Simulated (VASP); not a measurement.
# NiO (Fm-3m) in VASP: single point with PBEsol+U

Aim: the single point of NiO with PBEsol+U.

Everything below comes from runs of VASP 6.6.1. Logs are shortened: lines on timing, memory, paths and dates and some standing lists are left out, and cuts for length are marked.

**1. The cell of the first run**

It takes space group Fm-3m (No. 225, cubic). Conventional cell: a = 4.183 Å, b = 4.183 Å, c = 4.183 Å, α = 90.00°, β = 90.00°, γ = 90.00°. Within 2.8 Å of Ni (site symmetry m-3m) lie 6 O at 2.09 Å. O (site symmetry m-3m) has 6 Ni at 2.09 Å within 2.8 Å.

**2. Single point, PBEsol+U**

INCAR reads:

```
PREC = Accurate
ENCUT = 600
EDIFF = 1E-6
ISMEAR = 0
SIGMA = 0.05
LREAL = False
LASPH = True
NELM = 200
ALGO = Normal
ISIF = 2
LWAVE = False
LCHARG = True
LMAXMIX = 4
LDAU = True
LDAUTYPE = 2
LDAUL = 2 -1
LDAUU = 7.5 0
LDAUJ = 0 0
LDAUPRINT = 1
GGA = PS
LELF = True
LVHAR = True
NBANDS = 24
GGA_COMPAT = False
```

KPOINTS reads:

```
regular mesh
0
Gamma
  9 9 9
```

POSCAR reads:

```
NiO
1.0
    0.0000000000      2.0913095100      2.0913095100
    2.0913095100      0.0000000000      2.0913095100
    4.1826190200      4.1826190200      0.0000000000
Ni O
2 2
Direct
    0.0000000000      0.0000000000      0.0000000000
    0.0000000000      0.0000000000      0.5000000000
    0.5000000000      0.5000000000      0.2500000000
    0.5000000000      0.5000000000      0.7500000000
```

Potentials or basis: VASP PAW PBE potentials, release 64 (Ni, O).

Started as:

```console
> cat potpaw_PBE.64/Ni/POTCAR potpaw_PBE.64/O/POTCAR > POTCAR
> mpirun -np 1 vasp_std > vasp.out
```

OUTCAR:

```text
PREC = Accurate
   ENCUT = 600
   EDIFF = 1E-6
   ISMEAR = 0
   LREAL = False
   LASPH = True
   NELM = 200
   ISIF = 2
   GGA = PS

 ion  position               nearest neighbor table
   1  0.000  0.000  0.000-   4 2.09   3 2.09   4 2.09   3 2.09   4 2.09   3 2.09   2 2.96   2 2.96
                             2 2.96   2 2.96   2 2.96   2 2.96
   2  0.000  0.000  0.500-   3 2.09   3 2.09   4 2.09   3 2.09   4 2.09   4 2.09   1 2.96   1 2.96
                             1 2.96   1 2.96   1 2.96   1 2.96
   3  0.500  0.500  0.250-   1 2.09   1 2.09   2 2.09   1 2.09   2 2.09   2 2.09
   4  0.500  0.500  0.750-   2 2.09   1 2.09   2 2.09   1 2.09   2 2.09   1 2.09

  LATTYP: Found a trigonal (rhomboedric) cell.
 ALAT       =     5.1226411937
 COS(alpha) =     0.8333333333

  Lattice vectors:

 A1 = (   4.1826190200,   2.0913095100,  -2.0913095100)
 A2 = (   2.0913095100,   2.0913095100,  -4.1826190200)
 A3 = (   2.0913095100,   4.1826190200,  -2.0913095100)

Analysis of symmetry for initial positions (statically):
=====================================================================
 Subroutine PRICEL returns following result:

  LATTYP: Found a face centered cubic cell.
 ALAT       =     4.1826190200

  Lattice vectors:

 A1 = (   0.0000000000,   2.0913095100,   2.0913095100)
 A2 = (   2.0913095100,   0.0000000000,   2.0913095100)
 A3 = (   2.0913095100,   2.0913095100,   0.0000000000)

   2 primitive cells build up your supercell.

 Routine SETGRP: Setting up the symmetry group for a
 trigonal (rhombohedral) supercell.

 Subroutine GETGRP returns: Found 12 space group operations
 (whereof 12 operations were pure point group operations)
 out of a pool of 12 trial point group operations.

The static configuration has the point symmetry D_3d.

Analysis of symmetry for dynamics (positions and initial velocities):
=====================================================================
 Subroutine PRICEL returns following result:

  LATTYP: Found a face centered cubic cell.
 ALAT       =     4.1826190200

  Lattice vectors:

 A1 = (   0.0000000000,   2.0913095100,   2.0913095100)
 A2 = (   2.0913095100,   0.0000000000,   2.0913095100)
 A3 = (   2.0913095100,   2.0913095100,   0.0000000000)

   2 primitive cells build up your supercell.

 Routine SETGRP: Setting up the symmetry group for a
 trigonal (rhombohedral) supercell.

 Subroutine GETGRP returns: Found 12 space group operations
 (whereof 12 operations were pure point group operations)
 out of a pool of 12 trial point group operations.

The dynamic configuration has the point symmetry D_3d.

 Subroutine INISYM returns: Found 12 space group operations
 (whereof 12 operations are pure point group operations),
 and found     2 'primitive' translations

----------------------------------------------------------------------------------------

                                     Primitive cell

  volume of cell :      18.2930

  direct lattice vectors                    reciprocal lattice vectors
     0.000000000  2.091309510  2.091309510    -0.239084649  0.239084649  0.239084649
     2.091309510  0.000000000  2.091309510     0.239084649 -0.239084649  0.239084649
     2.091309510  2.091309510  0.000000000     0.239084649  0.239084649 -0.239084649

  length of vectors
     2.957558272  2.957558272  2.957558272     0.414106759  0.414106759  0.414106759

  position of ions in fractional coordinates (direct lattice)
     0.000000000  0.000000000  0.000000000
     0.500000000  0.500000000  0.500000000

  ion indices of the primitive-cell ions
   primitive index   ion index
                 1           1
                 2           3

----------------------------------------------------------------------------------------

 KPOINTS: regular mesh

Automatic generation of k-mesh.
 Grid dimensions read from file:
[... 57 lines left out ...]
   ISTART =      0    job   : 0-new  1-cont  2-samecut
   ICHARG =      2    charge: 1-file 2-atom 10-const
   ISPIN  =      1    spin polarized calculation?
   LNONCOLLINEAR =      F non collinear calculations
   LSORBIT =      F    spin-orbit coupling
   LASPH  =      T    aspherical Exc in radial PAW
   ENCUT  =  600.0 eV  44.10 Ry    6.64 a.u.   5.91  5.91 11.81*2*pi/ulx,y,z
   NELM   =    200;   NELMIN=  2; NELMDL= -5     # of ELM steps
   EDIFF  = 0.1E-05   stopping-criterion for ELM
   LREAL  =      F    real-space projection
[... 7 lines left out ...]
   TEBEG  =    0.0;   TEEND  =   0.0 temperature during run
   PSTRESS=    0.0 pullay stress
   NELECT =      32.0000    total number of electrons
   NUPDOWN=      -1.0000    fix difference up-down
   EMIN   =  10.00;   EMAX   =-10.00  energy-range for DOS
   EFERMI =   0.00;   METHOD = LEGACY
   ISMEAR =     0;   SIGMA  =   0.05  broadening in eV -4-tet -1-fermi 0-gaus
   EFERMI_NEDOS =   21; number of points for ismear=-14 and -15
   IALGO  =     38    algorithm
   IMIX   =      4    mixing-type and parameters
     AMIX     =   0.40;   BMIX     =  1.00
     AMIX_MAG =   1.60;   BMIX_MAG =  1.00
  volume/ion in A,a.u.               =       9.15        61.72
  Fermi-wavevector in a.u.,A,eV,Ry     =   1.565621  2.958594 33.350161  2.451168
  Thomas-Fermi vector in A             =   2.668070
   LORBIT       =      0    0 simple, 1 ext, 2 COOP (PROOUT), +10 PAW based schemes
 LDA+U is selected, type is set to LDAUTYPE =  2
   angular momentum for each species LDAUL =     2   -1
   U (eV)           for each species LDAUU =   7.5  0.0
   J (eV)           for each species LDAUJ =   0.0  0.0
   GGA     = PS    functional components
   LHFCALC =     F    Hartree Fock is set to
   AEXX    =    0.0000 exact exchange contribution
   IVDW    =     0    specifies the selected vdW correction
   LEPSILON=     F    determine dielectric tensor
   LRPA    =     F    only Hartree local field effects (RPA)
 non-spin polarized calculation
 Gauss-broadening in eV      SIGMA  =   0.05
  energy-cutoff  :      600.00
  volume of cell :       36.59
 maximum number of plane-waves:      1236
   NGX = 11   NGY = 11   NGZ = 23

atom =   1  type =  1  l = 2

 onsite density matrix

spin component  1

  0.9811 -0.0000 -0.0000 -0.0000 -0.0000
 -0.0000  0.9811 -0.0000  0.0000  0.0000
 -0.0000 -0.0000  0.6798 -0.0000  0.0000
 -0.0000  0.0000 -0.0000  0.9811 -0.0000
 -0.0000  0.0000  0.0000 -0.0000  0.6798

spin component  2

  0.9811 -0.0000 -0.0000 -0.0000 -0.0000
 -0.0000  0.9811 -0.0000  0.0000  0.0000
 -0.0000 -0.0000  0.6798 -0.0000  0.0000
 -0.0000  0.0000 -0.0000  0.9811 -0.0000
 -0.0000  0.0000  0.0000 -0.0000  0.6798

 occupancies and eigenvectors

  o =  0.6798  v =  0.0000  0.0000  0.9841  0.0000 -0.1777  0.0000  0.0000  0.0000  0.0000  0.0000      0.0000  0.0000  0.0000  0.0000  0.0000  0.0000  0.0000  0.0000  0.0000  0.0000
  o =  0.6798  v =  0.0000  0.0000  0.0000  0.0000  0.0000  0.0000  0.0000  0.9841  0.0000 -0.1777      0.0000  0.0000  0.0000  0.0000  0.0000  0.0000  0.0000  0.0000  0.0000  0.0000
  o =  0.6798  v =  0.0000 -0.0000  0.1777  0.0000  0.9841  0.0000  0.0000  0.0000  0.0000  0.0000      0.0000  0.0000  0.0000  0.0000  0.0000  0.0000  0.0000  0.0000  0.0000  0.0000
  o =  0.6798  v =  0.0000  0.0000  0.0000  0.0000  0.0000  0.0000 -0.0000  0.1777  0.0000  0.9841      0.0000  0.0000  0.0000  0.0000  0.0000  0.0000  0.0000  0.0000  0.0000  0.0000
  o =  0.9811  v =  0.0000  0.0000  0.0000  0.0000  0.0000 -0.3528 -0.8141  0.0000  0.4613 -0.0000      0.0000  0.0000  0.0000  0.0000  0.0000  0.0000  0.0000  0.0000  0.0000  0.0000
  o =  0.9811  v = -0.3528 -0.8141  0.0000  0.4613 -0.0000  0.0000  0.0000  0.0000  0.0000  0.0000      0.0000  0.0000  0.0000  0.0000  0.0000  0.0000  0.0000  0.0000  0.0000  0.0000
  o =  0.9811  v =  0.7363  0.0626 -0.0000  0.6737 -0.0000  0.0000  0.0000  0.0000  0.0000  0.0000      0.0000  0.0000  0.0000  0.0000  0.0000  0.0000  0.0000  0.0000  0.0000  0.0000
  o =  0.9811  v =  0.0000  0.0000  0.0000  0.0000  0.0000  0.7363  0.0626 -0.0000  0.6737 -0.0000      0.0000  0.0000  0.0000  0.0000  0.0000  0.0000  0.0000  0.0000  0.0000  0.0000
  o =  0.9812  v =  0.0000  0.0000  0.0000  0.0000  0.0000 -0.5774  0.5774 -0.0000  0.5774 -0.0000      0.0000  0.0000  0.0000  0.0000  0.0000  0.0000  0.0000  0.0000  0.0000  0.0000
  o =  0.9812  v = -0.5774  0.5774 -0.0000  0.5774 -0.0000  0.0000  0.0000  0.0000  0.0000  0.0000      0.0000  0.0000  0.0000  0.0000  0.0000  0.0000  0.0000  0.0000  0.0000  0.0000

atom =   2  type =  1  l = 2

 onsite density matrix

spin component  1

  0.9811 -0.0000 -0.0000 -0.0000 -0.0000
 -0.0000  0.9811 -0.0000  0.0000  0.0000
 -0.0000 -0.0000  0.6798 -0.0000 -0.0000
 -0.0000  0.0000 -0.0000  0.9811 -0.0000
 -0.0000  0.0000 -0.0000 -0.0000  0.6798

spin component  2

  0.9811 -0.0000 -0.0000 -0.0000 -0.0000
 -0.0000  0.9811 -0.0000  0.0000  0.0000
 -0.0000 -0.0000  0.6798 -0.0000 -0.0000
 -0.0000  0.0000 -0.0000  0.9811 -0.0000
 -0.0000  0.0000 -0.0000 -0.0000  0.6798

 occupancies and eigenvectors

  o =  0.6798  v =  0.0000 -0.0000  0.0410  0.0000  0.9992  0.0000  0.0000  0.0000  0.0000  0.0000      0.0000  0.0000  0.0000  0.0000  0.0000  0.0000  0.0000  0.0000  0.0000  0.0000
  o =  0.6798  v =  0.0000  0.0000  0.0000  0.0000  0.0000  0.0000 -0.0000  0.0410  0.0000  0.9992      0.0000  0.0000  0.0000  0.0000  0.0000  0.0000  0.0000  0.0000  0.0000  0.0000
  o =  0.6798  v =  0.0000  0.0000  0.9992  0.0000 -0.0410  0.0000  0.0000  0.0000  0.0000  0.0000      0.0000  0.0000  0.0000  0.0000  0.0000  0.0000  0.0000  0.0000  0.0000  0.0000
  o =  0.6798  v =  0.0000  0.0000  0.0000  0.0000  0.0000  0.0000  0.0000  0.9992  0.0000 -0.0410      0.0000  0.0000  0.0000  0.0000  0.0000  0.0000  0.0000  0.0000  0.0000  0.0000
  o =  0.9811  v =  0.0000  0.0000  0.0000  0.0000  0.0000  0.4036  0.8165 -0.0000 -0.4129  0.0000      0.0000  0.0000  0.0000  0.0000  0.0000  0.0000  0.0000  0.0000  0.0000  0.0000
  o =  0.9811  v =  0.4036  0.8165 -0.0000 -0.4129  0.0000  0.0000  0.0000  0.0000  0.0000  0.0000      0.0000  0.0000  0.0000  0.0000  0.0000  0.0000  0.0000  0.0000  0.0000  0.0000
  o =  0.9811  v =  0.0000  0.0000  0.0000  0.0000  0.0000  0.7098  0.0054 -0.0000  0.7044 -0.0000      0.0000  0.0000  0.0000  0.0000  0.0000  0.0000  0.0000  0.0000  0.0000  0.0000
  o =  0.9811  v =  0.7098  0.0054 -0.0000  0.7044 -0.0000  0.0000  0.0000  0.0000  0.0000  0.0000      0.0000  0.0000  0.0000  0.0000  0.0000  0.0000  0.0000  0.0000  0.0000  0.0000
  o =  0.9812  v =  0.0000  0.0000  0.0000  0.0000  0.0000 -0.5774  0.5774 -0.0000  0.5774 -0.0000      0.0000  0.0000  0.0000  0.0000  0.0000  0.0000  0.0000  0.0000  0.0000  0.0000
  o =  0.9812  v = -0.5774  0.5774 -0.0000  0.5774 -0.0000  0.0000  0.0000  0.0000  0.0000  0.0000      0.0000  0.0000  0.0000  0.0000  0.0000  0.0000  0.0000  0.0000  0.0000  0.0000

 number of electron      32.0000010 magnetization

 Free energy of the ion-electron system (eV)
  ---------------------------------------------------
  ext. energy  EPLUGINS =         0.00000000
  ---------------------------------------------------
  free energy    TOTEN  =       -16.60021334 eV

  energy without entropy =      -16.59518599  energy(sigma->0) =      -16.59769966

 E-fermi :   6.8839     XC(G=0): -12.8624

 val. band max:        6.8831953098   @ k =  -0.3333   0.2222   0.1111
 cond. band min:       6.8956041579   @ k =   0.3333   0.0000   0.2222
 fundamental gap:      0.0124088481
 Fermi energy:         6.8838940925

 k-point     1 :       0.0000    0.0000    0.0000
  band No.  band energies     occupation
      1     -12.9666      2.00000
      2     -11.6389      2.00000
      3      -1.1975      2.00000
      4       1.4414      2.00000
      5       1.4414      2.00000
      6       2.8563      2.00000
[... 637 lines left out ...]
     23      18.1362      0.00000
     24      21.4137      0.00000

 [... further k-points ...]

------------------------ aborting loop because EDIFF is reached ----------------------------------------

  FORCE on cell =-STRESS in cart. coord.  units (eV):
  Direction    XX          YY          ZZ          XY          YZ          ZX
  --------------------------------------------------------------------------------------
  -------------------------------------------------------------------------------------
  Total       -5.8113000     -5.8113000     -5.8113000     -0.0175855      0.0175855      0.0175855
  in kB     -254.4889622   -254.4889622   -254.4889622     -0.7701070      0.7701070      0.7701070
  external PRESSURE =    -254.4889622 kB  Pullay stress =       0.0000000 kB

 VOLUME and BASIS-vectors are now :
 -----------------------------------------------------------------------------
  energy-cutoff  :      600.00
  volume of cell :       36.59
      direct lattice vectors                 reciprocal lattice vectors
     0.000000000  2.091309510  2.091309510    -0.239084649  0.239084649  0.239084649
     2.091309510  0.000000000  2.091309510     0.239084649 -0.239084649  0.239084649
     4.182619020  4.182619020  0.000000000     0.119542324  0.119542324 -0.119542324

 POSITION                                       TOTAL-FORCE (eV/Angst)
 -----------------------------------------------------------------------------------
      0.00000      0.00000      0.00000         0.000000      0.000000      0.000000
      2.09131      2.09131      0.00000         0.000000      0.000000      0.000000
      2.09131      2.09131      2.09131        -0.000000     -0.000000     -0.000000
      4.18262      4.18262      2.09131        -0.000000     -0.000000     -0.000000
 -----------------------------------------------------------------------------------
    total drift:                                0.000000     -0.000000     -0.000000

  FREE ENERGIE OF THE ION-ELECTRON SYSTEM (eV)
  ---------------------------------------------------
  free  energy   TOTEN  =       -16.6002133357 eV

  energy  without entropy=      -16.5951859905  energy(sigma->0) =      -16.59769966
```

Run time: 1.8 min. Hardware: 1 thread of Oxide Virtual Turin-like, shared host; peak memory 0.19 GiB.

Results:

```
Free energy            : -16.6002 eV
Pressure               : -25.4 GPa
Band gap on the k mesh : zero (bands 16 and 17 overlap by 0.36 eV)
```

Eigenvalues of the final occupation matrices:
```
    site  spin  trace               eigenvalues
site 1 d     1   4.30  0.68 0.68 0.98 0.98 0.98
site 1 d     2   4.30  0.68 0.68 0.98 0.98 0.98
site 2 d     1   4.30  0.68 0.68 0.98 0.98 0.98
site 2 d     2   4.30  0.68 0.68 0.98 0.98 0.98
```

Caveat: the cell stands under tension; the PAW data sets were made with another functional, which shifts forces and pressure a little; the run has no spin polarisation; U without spin polarisation on a metal has little footing. Spin polarisation is off, so any magnetic state and its effect on volume and gap are missing.
